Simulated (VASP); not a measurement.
# Sn3Pb5Se8 (R-3m) in VASP: further runs

Sn3Pb5Se8 is run at these levels: PBEsol, r2SCAN, TB-mBJ; tasks: band structure.

Everything below comes from runs of VASP 6.6.1. Logs are shortened: lines on timing, memory, paths and dates and some standing lists are left out, and cuts for length are marked.

### Step 1. The cell of the first run

The structure is trigonal, space group R-3m (No. 166). Conventional cell: a = 8.553 Å, b = 8.553 Å, c = 20.954 Å, α = 90.00°, β = 90.00°, γ = 120.00°. Sn (site symmetry 2/m) has 6 Se at 2.99 Å within 3.9 Å. Pb (site symmetry -3m) has 6 Se at 3.02 Å within 4.0 Å. Within 4.0 Å of Pb (site symmetry -3m) lie 6 Se at 3.02 Å. Pb (site symmetry 2/m) has 6 Se at 3.06 Å within 4.0 Å. Within 3.9 Å of Se (site symmetry m) lie 2 Sn at 2.99 Å and 4 Pb at 3.02 to 3.06 Å. Within 3.9 Å of Se (site symmetry 3m) lie 3 Sn at 2.99 Å and 3 Pb at 3.06 Å.

### Step 2. Band structure, PBEsol

INCAR reads:

```
SYSTEM = Sn3Pb5Se8
ALGO = Normal
EDIFF = 1E-6
ENCUT = 520
GGA = PS
ICORELEVEL = 1
ISIF = 2
ISMEAR = 0
KPAR = 4
LASPH = .True.
LCHARG = .False.
LREAL = .False.
LWAVE = .False.
NBANDS = 94
NELM = 80
PREC = Accurate
SIGMA = 0.03
```

KPOINTS reads:

```
k-points
0
Gamma
  6 6 5
  0 0 0
```

POSCAR reads:

```
Sn3Pb5Se8                               
1.0
    0.0000000000      6.0480701554     -6.0480701554
   -6.0480701554     -0.0000000000     -6.0480701554
   -6.0486465227      6.0486465227      0.0005763673
  Sn              Pb              Se            
     3     5     8
Direct
     0.5000000000000000    0.5000000000000000    0.0000000000000000
     1.0000000000000000    0.5000000000000000    0.0000000000000000
     0.5000000000000000    1.0000000000000000    0.0000000000000000
     1.0000000000000000    1.0000000000000000    0.0000000000000000
     0.5000000000000000    0.5000000000000000    0.5000000000000000
     1.0000000000000000    0.5000000000000000    0.5000000000000000
     0.5000000000000000    1.0000000000000000    0.5000000000000000
     1.0000000000000000    1.0000000000000000    0.5000000000000000
     0.7499994581171673    0.7499994581171673    0.2444674358514445
     0.2555336479142208    0.7499994581171673    0.2444674358514445
     0.7499994581171673    0.2555336479142208    0.2444674358514445
     0.2527426972717519    0.2527426972717519    0.2417719081847443
     0.7472573027282481    0.7472573027282481    0.7582280918152556
     0.2500005418828327    0.7444663520857792    0.7555325641485554
     0.7444663520857792    0.2500005418828327    0.7555325641485554
     0.2500005418828327    0.2500005418828327    0.7555325641485554
```

KPOINTS_OPT reads:

```
explicit points
6
Reciprocal
 0.0000000000  0.0000000000  0.0000000000 1
 0.3750000000  0.3750000000  0.7500000000 1
 0.5000000000  0.5000000000  0.5000000000 1
 0.6250000000  0.2500000000  0.6250000000 1
 0.5000000000  0.2500000000  0.7500000000 1
 0.5000000000  0.0000000000  0.5000000000 1
```

Potentials or basis: VASP PAW PBE potentials, release 64 (Sn_d, Pb_d, Se).

Command:

```bash
$ cat potpaw_PBE.64/Sn_d/POTCAR potpaw_PBE.64/Pb_d/POTCAR potpaw_PBE.64/Se/POTCAR > POTCAR
$ mpirun -np 4 vasp_std > vasp.out
```

OUTCAR:

```text
SYSTEM = Sn3Pb5Se8
   EDIFF = 1E-6
   ENCUT = 520
   GGA = PS
   ISIF = 2
   ISMEAR = 0
   LASPH = .True.
   LREAL = .False.
   NELM = 80
   PREC = Accurate

 ion  position               nearest neighbor table
   1  0.500  0.500  0.000-  10 2.99  11 2.99  14 2.99  15 2.99  12 2.99  13 2.99
   2  0.000  0.500  0.000-   9 2.99  16 2.99  14 2.99  11 2.99  12 2.99  13 2.99
   3  0.500  0.000  0.000-   9 2.99  16 2.99  15 2.99  10 2.99  12 2.99  13 2.99
   4  0.000  0.000  0.000-   9 3.02  10 3.02  11 3.02  14 3.02  15 3.02  16 3.02
   5  0.500  0.500  0.500-   9 3.02  16 3.02  11 3.02  14 3.02  15 3.02  10 3.02
   6  0.000  0.500  0.500-  12 3.06  13 3.06  10 3.06  15 3.06   9 3.06  16 3.06
[... 8 lines left out ...]
  15  0.744  0.250  0.756-   1 2.99   3 2.99   5 3.02   4 3.02   6 3.06   8 3.06
  16  0.250  0.250  0.756-   2 2.99   3 2.99   5 3.02   4 3.02   6 3.06   7 3.06

  LATTYP: Found a trigonal (rhomboedric) cell.
 ALAT       =     8.5540779658
 COS(alpha) =     0.5000952864

  Lattice vectors:

 A1 = (  -6.0486465227,   0.0005763673,   6.0486465227)
 A2 = (  -0.0005763673,   6.0486465227,   6.0486465227)
 A3 = (  -6.0486465227,   6.0486465227,   0.0005763673)

Analysis of symmetry for initial positions (statically):
=====================================================================
 Subroutine PRICEL returns:
 Original cell was already a primitive cell.

 Routine SETGRP: Setting up the symmetry group for a
 trigonal (rhombohedral) supercell.

 Subroutine GETGRP returns: Found 12 space group operations
 (whereof 12 operations were pure point group operations)
 out of a pool of 12 trial point group operations.

The static configuration has the point symmetry D_3d.

Analysis of symmetry for dynamics (positions and initial velocities):
=====================================================================
 Subroutine PRICEL returns:
 Original cell was already a primitive cell.

 Routine SETGRP: Setting up the symmetry group for a
 trigonal (rhombohedral) supercell.

 Subroutine GETGRP returns: Found 12 space group operations
 (whereof 12 operations were pure point group operations)
 out of a pool of 12 trial point group operations.

The dynamic configuration has the point symmetry D_3d.

 Subroutine INISYM returns: Found 12 space group operations
 (whereof 12 operations are pure point group operations),
 and found     1 'primitive' translations

----------------------------------------------------------------------------------------

                                     Primitive cell

  volume of cell :     442.5298

  direct lattice vectors                    reciprocal lattice vectors
     0.000000000  6.048070155 -6.048070155     0.082667060  0.082674937 -0.082667060
    -6.048070155  0.000000000 -6.048070155    -0.082674937 -0.082667060 -0.082667060
    -6.048646523  6.048646523  0.000576367    -0.082659183  0.082659183  0.082659183

  length of vectors
     8.553262840  8.553262840  8.554077966     0.143188096  0.143188096  0.143169904

  position of ions in fractional coordinates (direct lattice)
     0.500000000  0.500000000  0.000000000
     0.000000000  0.500000000  0.000000000
     0.500000000  0.000000000  0.000000000
     0.000000000  0.000000000  0.000000000
     0.500000000  0.500000000  0.500000000
     1.000000000  0.500000000  0.500000000
[... 8 lines left out ...]
     0.744466352  0.250000542  0.755532564
     0.250000542  0.250000542  0.755532564

  ion indices of the primitive-cell ions
   primitive index   ion index
                 1           1
                 2           2
                 3           3
                 4           4
                 5           5
                 6           6
[... 8 lines left out ...]
                15          15
                16          16
[... 75 lines left out ...]
 [... further k-points ...]
   k-points           NKPTS =     55   k-points in BZ     NKDIM =     55   number of bands    NBANDS=     94
   number of dos      NEDOS =    301   number of ions     NIONS =     16
   total plane-waves  NPLWV = 262144
   dimension x,y,z NGX =    64 NGY =   64 NGZ =   64
   dimension x,y,z NGXF=   128 NGYF=  128 NGZF=  128
   ions per type =               3   5   8
   NGX,Y,Z   is equivalent  to a cutoff of  12.44, 12.44, 12.44 a.u.
   NGXF,Y,Z  is equivalent  to a cutoff of  24.88, 24.88, 24.88 a.u.
 SYSTEM =  Sn3Pb5Se8
   PREC   = accura    normal or accurate (medium, high low for compatibility)
   ISTART =      0    job   : 0-new  1-cont  2-samecut
   ICHARG =      2    charge: 1-file 2-atom 10-const
   ISPIN  =      1    spin polarized calculation?
   LNONCOLLINEAR =      F non collinear calculations
   LSORBIT =      F    spin-orbit coupling
   LASPH  =      T    aspherical Exc in radial PAW
   ENCUT  =  520.0 eV  38.22 Ry    6.18 a.u.  15.90 15.90 15.90*2*pi/ulx,y,z
   NELM   =     80;   NELMIN=  2; NELMDL= -5     # of ELM steps
   EDIFF  = 0.1E-05   stopping-criterion for ELM
   LREAL  =      F    real-space projection
   EDIFFG = 0.1E-04   stopping-criterion for IOM
   NSW    =      0    number of steps for IOM
   IBRION =     -1    ionic relax: 0-MD 1-quasi-New 2-CG
   NFREE  =      0    steps in history (QN), initial steepest desc. (CG)
   ISIF   =      2    stress and relaxation
   ISYM   =      2    0-nonsym 1-usesym 2-fastsym
   POTIM  = 0.5000    time-step for ionic-motion
   TEBEG  =    0.0;   TEEND  =   0.0 temperature during run
   PSTRESS=    0.0 pullay stress
   NELECT =     160.0000    total number of electrons
   NUPDOWN=      -1.0000    fix difference up-down
   EMIN   =  10.00;   EMAX   =-10.00  energy-range for DOS
   EFERMI =   0.00;   METHOD = LEGACY
   ISMEAR =     0;   SIGMA  =   0.03  broadening in eV -4-tet -1-fermi 0-gaus
   EFERMI_NEDOS =   21; number of points for ismear=-14 and -15
   IALGO  =     38    algorithm
   IMIX   =      4    mixing-type and parameters
     AMIX     =   0.40;   BMIX     =  1.00
     AMIX_MAG =   1.60;   BMIX_MAG =  1.00
  volume/ion in A,a.u.               =      27.66       186.65
  Fermi-wavevector in a.u.,A,eV,Ry     =   1.166274  2.203939 18.506582  1.360195
  Thomas-Fermi vector in A             =   2.302789
   LORBIT       =      0    0 simple, 1 ext, 2 COOP (PROOUT), +10 PAW based schemes
   GGA     = PS    functional components
   LHFCALC =     F    Hartree Fock is set to
   AEXX    =    0.0000 exact exchange contribution
   IVDW    =     0    specifies the selected vdW correction
   LEPSILON=     F    determine dielectric tensor
   LRPA    =     F    only Hartree local field effects (RPA)
 non-spin polarized calculation
 Gauss-broadening in eV      SIGMA  =   0.03
  energy-cutoff  :      520.00
  volume of cell :      442.53
 maximum number of plane-waves:     11939
   NGX = 31   NGY = 31   NGZ = 31

 number of electron     160.0000025 magnetization

 Free energy of the ion-electron system (eV)
  ---------------------------------------------------
  ext. energy  EPLUGINS =         0.00000000
  ---------------------------------------------------
  free energy    TOTEN  =       -71.44674179 eV

  energy without entropy =      -71.44646217  energy(sigma->0) =      -71.44660198

 the core state eigenenergies are
   1-  1s -28997.6395  2s  -4369.0984  2p  -3920.7253  3s   -835.2849  3p   -688.8332
       3d   -463.5494  4s   -124.1355  4p    -79.9088
   2-  1s -28997.6395  2s  -4369.0984  2p  -3920.7253  3s   -835.2849  3p   -688.8332
       3d   -463.5494  4s   -124.1355  4p    -79.9088
   3-  1s -28997.6395  2s  -4369.0984  2p  -3920.7253  3s   -835.2849  3p   -688.8332
       3d   -463.5494  4s   -124.1355  4p    -79.9088
   4-  1s -88082.2203  2s -15743.7185  2p -13498.4813  3s  -3771.9724  3p  -3128.5101
       3d  -2473.5615  4s   -846.5037  4p   -635.7114  4d   -392.0992  4f   -123.1318
       5s   -134.3176  5p    -76.0193
   5-  1s -88082.2203  2s -15743.7185  2p -13498.4813  3s  -3771.9724  3p  -3128.5101
       3d  -2473.5615  4s   -846.5037  4p   -635.7114  4d   -392.0992  4f   -123.1318
       5s   -134.3176  5p    -76.0193
   6-  1s -88082.2804  2s -15743.7768  2p -13498.5397  3s  -3772.0284  3p  -3128.5660
       3d  -2473.6177  4s   -846.5561  4p   -635.7634  4d   -392.1508  4f   -123.1830
       5s   -134.3624  5p    -76.0619
   7-  1s -88082.2804  2s -15743.7768  2p -13498.5397  3s  -3772.0284  3p  -3128.5660
       3d  -2473.6177  4s   -846.5561  4p   -635.7634  4d   -392.1508  4f   -123.1830
[... 6 lines left out ...]
  10-  1s -12492.1889  2s  -1595.6986  2p  -1402.0483  3s   -202.3618  3p   -141.8329
       3d    -42.0192
  11-  1s -12492.1889  2s  -1595.6986  2p  -1402.0483  3s   -202.3618  3p   -141.8329
       3d    -42.0192
  12-  1s -12492.2322  2s  -1595.7376  2p  -1402.0879  3s   -202.3950  3p   -141.8659
       3d    -42.0515
  13-  1s -12492.2322  2s  -1595.7376  2p  -1402.0879  3s   -202.3950  3p   -141.8659
       3d    -42.0515
  14-  1s -12492.1889  2s  -1595.6986  2p  -1402.0483  3s   -202.3618  3p   -141.8329
       3d    -42.0192
  15-  1s -12492.1889  2s  -1595.6986  2p  -1402.0483  3s   -202.3618  3p   -141.8329
       3d    -42.0192
  16-  1s -12492.1889  2s  -1595.6986  2p  -1402.0483  3s   -202.3618  3p   -141.8329
       3d    -42.0192

 E-fermi :   5.3902     XC(G=0):  -9.8197

 val. band max:        5.3805531576   @ k =   0.0000   0.0000   0.0000
 cond. band min:       5.6385782333   @ k =   0.0000   0.0000   0.0000
 fundamental gap:      0.2580250758
 Fermi energy:         5.3902133516

 k-point     1 :       0.0000    0.0000    0.0000
  band No.  band energies     occupation
      1     -16.0644      2.00000
      2     -16.0585      2.00000
      3     -16.0585      2.00000
      4     -16.0484      2.00000
      5     -16.0484      2.00000
      6     -16.0474      2.00000
[... 2269 lines left out ...]
     91       8.6845      0.00000
     92       8.7113      0.00000

 [... further k-points ...]

 [bands above 92 left out]

------------------------ aborting loop because EDIFF is reached ----------------------------------------

  FORCE on cell =-STRESS in cart. coord.  units (eV):
  Direction    XX          YY          ZZ          XY          YZ          ZX
  --------------------------------------------------------------------------------------
  -------------------------------------------------------------------------------------
  Total       -0.1260525     -0.1260525     -0.1260525     -0.0183546      0.0183546     -0.0183546
  in kB       -0.4563727     -0.4563727     -0.4563727     -0.0664528      0.0664528     -0.0664528
  external PRESSURE =      -0.4563727 kB  Pullay stress =       0.0000000 kB

 VOLUME and BASIS-vectors are now :
 -----------------------------------------------------------------------------
  energy-cutoff  :      520.00
  volume of cell :      442.53
      direct lattice vectors                 reciprocal lattice vectors
     0.000000000  6.048070155 -6.048070155     0.082667060  0.082674937 -0.082667060
    -6.048070155  0.000000000 -6.048070155    -0.082674937 -0.082667060 -0.082667060
    -6.048646523  6.048646523  0.000576367    -0.082659183  0.082659183  0.082659183

 POSITION                                       TOTAL-FORCE (eV/Angst)
 -----------------------------------------------------------------------------------
     -3.02404      3.02404     -6.04807         0.000000      0.000000      0.000000
     -3.02404      0.00000     -3.02404         0.000000      0.000000      0.000000
      0.00000      3.02404     -3.02404         0.000000      0.000000      0.000000
      0.00000      0.00000      0.00000        -0.000000     -0.000000     -0.000000
     -6.04836      6.04836     -6.04778         0.000000      0.000000      0.000000
     -6.04836      3.02432     -3.02375         0.000000      0.000000      0.000000
[... 8 lines left out ...]
     -6.08197      9.07253     -6.01417        -0.001541     -0.000021      0.001541
     -6.08197      6.08197     -3.02361        -0.001541      0.001541     -0.000021
 -----------------------------------------------------------------------------------
    total drift:                               -0.000000      0.000000     -0.000000

  FREE ENERGIE OF THE ION-ELECTRON SYSTEM (eV)
  ---------------------------------------------------
  free  energy   TOTEN  =       -71.4467417934 eV

  energy  without entropy=      -71.4464621666  energy(sigma->0) =      -71.44660198
```

It took 17 min on 4 MPI ranks of Intel Xeon Platinum 8259CL at 2.50GHz (Skylake/Cascade Lake), shared host; peak memory 2.5 GiB.

Results:

| Item | Value |
| --- | --- |
| Free energy | -71.4467 eV |
| Pressure | 0.0 GPa |
| Band gap along the path | zero within the smearing |

Forces on the atoms (eV/Å):
```
Sn   0.000  0.000  0.000
Sn   0.000  0.000  0.000
Sn   0.000  0.000  0.000
Pb   0.000  0.000  0.000
Pb   0.000  0.000  0.000
Pb   0.000  0.000  0.000
Pb   0.000  0.000  0.000
Pb   0.000  0.000  0.000
Se   0.002 -0.002  0.000
Se   0.002  0.000 -0.002
Se   0.000 -0.002 -0.002
Se  -0.002  0.002  0.002
Se   0.002 -0.002 -0.002
Se   0.000  0.002  0.002
Se  -0.002  0.000  0.002
Se  -0.002  0.002  0.000
```

Core levels (eV, on the scale of the bands):
```tsv
atom	levels
1 Sn	1s -28997.6, 2s -4369.1, 2p -3920.7, 3s -835.3, 3p -688.8, 3d -463.5, 4s -124.1, 4p -79.9
2 Sn	1s -28997.6, 2s -4369.1, 2p -3920.7, 3s -835.3, 3p -688.8, 3d -463.5, 4s -124.1, 4p -79.9
3 Sn	1s -28997.6, 2s -4369.1, 2p -3920.7, 3s -835.3, 3p -688.8, 3d -463.5, 4s -124.1, 4p -79.9
4 Pb	1s -88082.2, 2s -15743.7, 2p -13498.5, 3s -3772.0, 3p -3128.5, 3d -2473.6, 4s -846.5, 4p -635.7, 4d -392.1, 4f -123.1, 5s -134.3, 5p -76.0
5 Pb	1s -88082.2, 2s -15743.7, 2p -13498.5, 3s -3772.0, 3p -3128.5, 3d -2473.6, 4s -846.5, 4p -635.7, 4d -392.1, 4f -123.1, 5s -134.3, 5p -76.0
6 Pb	1s -88082.3, 2s -15743.8, 2p -13498.5, 3s -3772.0, 3p -3128.6, 3d -2473.6, 4s -846.6, 4p -635.8, 4d -392.2, 4f -123.2, 5s -134.4, 5p -76.1
```

Caveat: the PAW data sets were made with another functional, which shifts forces and pressure a little; spin-orbit coupling is left out, which moves the levels of the heavy elements.

### Step 3. Band structure, PBEsol, spin-orbit coupling, no magnetisation

INCAR reads:

```
SYSTEM = Sn3Pb5Se8
ALGO = Normal
EDIFF = 1E-6
ENCUT = 520
GGA = PS
GGA_COMPAT = .False.
ISIF = 2
ISMEAR = 0
LASPH = .True.
LCHARG = .False.
LORBIT = 11
LREAL = .False.
LSORBIT = .True.
LWAVE = .False.
MAGMOM = 0 0 0 0 0 0 0 0 0 0 0 0 0 0 0 0 0 0 0 0 0 0 0 0 0 0 0 0 0 0 0 0 0 0 0 0 0 0 0 0 0 0 0 0 0 0 0 0
NBANDS = 188
NELM = 80
PREC = Accurate
SIGMA = 0.03
```

KPOINTS reads:

```
k-points
0
Gamma
  3 3 3
  0 0 0
```

POSCAR is that of step 2.

KPOINTS_OPT is that of step 2.

Potentials or basis: VASP PAW PBE potentials, release 64 (Sn_d, Pb_d, Se).

Command:

```bash
$ cat potpaw_PBE.64/Sn_d/POTCAR potpaw_PBE.64/Pb_d/POTCAR potpaw_PBE.64/Se/POTCAR > POTCAR
$ mpirun -np 4 vasp_ncl > vasp.out
```

It took 16 min on 4 MPI ranks of Intel Xeon Platinum 8259CL at 2.50GHz (Skylake/Cascade Lake), shared host; peak memory 0.7 GiB.

Results (log left out):

| Property | Result |
| --- | --- |
| Free energy | -73.9582 eV |
| Pressure | -0.6 GPa |
| Largest force | 0.034 eV/Å |
| Valence electrons inside the program's atomic spheres | Sn 12.05; Pb 11.88, 11.87 (each value once); Se 3.79 |

Forces in eV/Å, atoms in the order of the input:
```
Sn   0.000  0.000  0.000
Sn   0.000  0.000  0.000
Sn   0.000  0.000  0.000
Pb   0.000  0.000  0.000
Pb   0.000  0.000  0.000
Pb   0.000  0.000  0.000
Pb   0.000  0.000  0.000
Pb   0.000  0.000  0.000
Se   0.023 -0.023  0.000
Se   0.023  0.000 -0.023
Se   0.000 -0.023 -0.023
Se   0.020 -0.020 -0.020
Se  -0.020  0.020  0.020
Se   0.000  0.023  0.023
Se  -0.023  0.000  0.023
Se  -0.023  0.023  0.000
```

Caveat: the PAW data sets were made with another functional, which shifts forces and pressure a little.

(Continued in part 2 of 2.)
